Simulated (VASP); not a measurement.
A run of VASP 6.6.1:

The input INCAR:

```
PREC     = Accurate       # precision mode
ENCUT    = 520            # plane-wave cutoff, eV
EDIFF    = 1E-6           # SCF threshold, eV
ISMEAR   = 1              # smearing method
SIGMA    = 0.1            # smearing width, eV
LREAL    = False          # projectors in reciprocal space
LASPH    = True           # aspherical terms in the spheres
NELM     = 120            # most SCF steps
ALGO     = Normal         # electronic algorithm
ISIF     = 2              # what is computed and relaxed
LWAVE    = False          # write WAVECAR
LCHARG   = True           # write CHGCAR
LDIPOL   = True         
IDIPOL   = 3            
DIPOL    = 0.5 0.5 0.376
GGA      = PE             # functional
LELF     = True           # ELF
LVHAR    = True         
LVACPOTAV= True         
NBANDS   = 34             # bands
GGA_COMPAT= False        
NELMDL   = -8
```

Contents of KPOINTS:

```
Automatic mesh
0
Gamma
  10 10 1
```

POSCAR

```
ZrN
1.0
    3.2492474845      0.0000000000      0.0000000000
    0.0000000000      3.2492474845      0.0000000000
    0.0000000000      0.0000000000     22.0409148039
Zr N
3 3
Direct
    0.0000000000      0.0000000000      0.2722210060
    0.5000000000      0.5000000000      0.3749962755
    0.0000000000      0.0000000000      0.4842725669
    0.5000000000      0.5000000000      0.2722210060
    0.0000000000      0.0000000000      0.3740769936
    0.5000000000      0.5000000000      0.4758136457
```

Potentials or basis: VASP PAW PBE potentials, release 64 (Zr_sv, N).

Launch:

```console
$ cat potpaw_PBE.64/Zr_sv/POTCAR potpaw_PBE.64/N/POTCAR > POTCAR
$ mpirun -np 1 vasp_std > vasp.out
```

Hardware: 1 thread of Intel Xeon 8481C (shared host).

Question: How long does it take, and how much memory?

Answer: It took 4.7 min on 1 thread of Intel Xeon 8481C (shared host), peak memory 0.37 GiB. Counts: scf iterations 31, k points 21.
